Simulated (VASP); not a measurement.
Crystal: Cd3SeS2.

```
Cd Se S
1.0
    -2.09500    6.28500    2.96000
     2.09500   -6.28500    2.96000
     2.09500    6.28500   -2.96000
Cd Se S
3 1 2
Direct
  0.08333 0.25000 0.83333
  0.41667 0.25000 0.16667
  0.75000 0.25000 0.50000
  0.00000 0.00000 0.00000
  0.66667 0.00000 0.66667
  0.33333 0.00000 0.33333
```

* Program: VASP 6.6.1
* Task: relaxation of cell and atoms
* Functional: PBE
* Potentials or basis: VASP PAW PBE potentials, release 64 (Cd, Se, S)
* Cutoff: 600 eV
* k mesh: 4 × 4 × 4
* Occupations: gaussian, width 0.15 eV
* Spin: no spin polarisation

At the start: pressure 3.1 GPa; volume 25.98 Å³/atom.

Problem. Where does the relaxation end?

Solution. Over 5 steps the energy falls by 24.7 meV/atom and the volume is 27.28 Å³/atom (+5.0 %); space group Imm2 (No. 44, to 0.1 Å) before and after.

Step by step:
```csv
step,energy change (eV),largest force (eV/Å),pressure (GPa),volume (Å³)
1,0.0000,0.7092,3.12,155.90
2,-0.1136,0.3397,-0.93,167.59
3,-0.1165,0.3853,-0.44,165.86
4,-0.1350,0.2444,-0.25,165.07
5,-0.1481,0.0787,0.14,163.66
```

Final structure:
```
Cd Se S
1.0
    -2.13347    6.38180    3.00505
     2.13347   -6.38180    3.00505
     2.13347    6.38180   -3.00505
Cd Se S
3 1 2
Direct
  0.08548 0.25708 0.82841
  0.42867 0.25708 0.17159
  0.73538 0.23538 0.50000
  0.00066 0.00066 0.00000
  0.66716 0.99991 0.66725
  0.33266 0.99991 0.33275
```

Caveat: the relaxation stopped at a loose force limit of 0.08 eV/Å, so its end isn't a converged minimum.

Timing: the PBE cell relaxation behind this (6 atoms in its input) needed 11 min (wall time) on one MPI rank of AMD EPYC 9R45 (Zen 5). Command: `mpirun -np 1 vasp_std > vasp.out`. The host was shared with other jobs, which can slow a run.
